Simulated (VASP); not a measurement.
A run of VASP 6.6.1 is set up as follows.

The input INCAR:

```
SYSTEM = Cr
ALGO = Normal
EDIFF = 1E-7
ENCUT = 520
GGA = RP
ISIF = 2
ISMEAR = -1
LASPH = .True.
LCHARG = .True.
LELF = .True.
LREAL = .False.
LVHAR = .True.
LWAVE = .False.
NBANDS = 32
NELM = 60
PREC = Accurate
SIGMA = 0.1
```

KPOINTS

```
k-points
0
Gamma
  14 14 4
  0 0 0
```

Contents of POSCAR:

```
Cr
1.0
    2.5195407505      0.0000000000      0.0000000000
   -1.2597703752      2.1819862958      0.0000000000
    0.0000000000      0.0000000000      8.8542024369
Cr
4
Direct
    1.0000000000      1.0000000000      1.0000000000
    0.0000000000      0.0000000000      0.5000000000
    0.3333333333      0.6666666667      0.2500000000
    0.6666666667      0.3333333333      0.7500000000
```

Potentials or basis: VASP PAW PBE potentials, release 64 (Cr_pv).

Launch:

```sh
$ cat potpaw_PBE.64/Cr_pv/POTCAR > POTCAR
$ mpirun -np 1 vasp_std > vasp.out
```

(1) Predict the band gap on the k mesh.

(2) Predict the pressure.

Results:

(1) zero (band 24 reaches 11.10 eV, above the bottom of band 25 at 9.93 eV).

(2) -0.3 GPa.

Caveat: the PAW data sets were made with another functional, which shifts forces and pressure a little; the run has no spin polarisation.

The RPBE single point behind this (4 atoms in its input) took 57 s of wall time on one MPI rank of AMD EPYC 9R45 (Zen 5). The host was shared, so the time is rough.
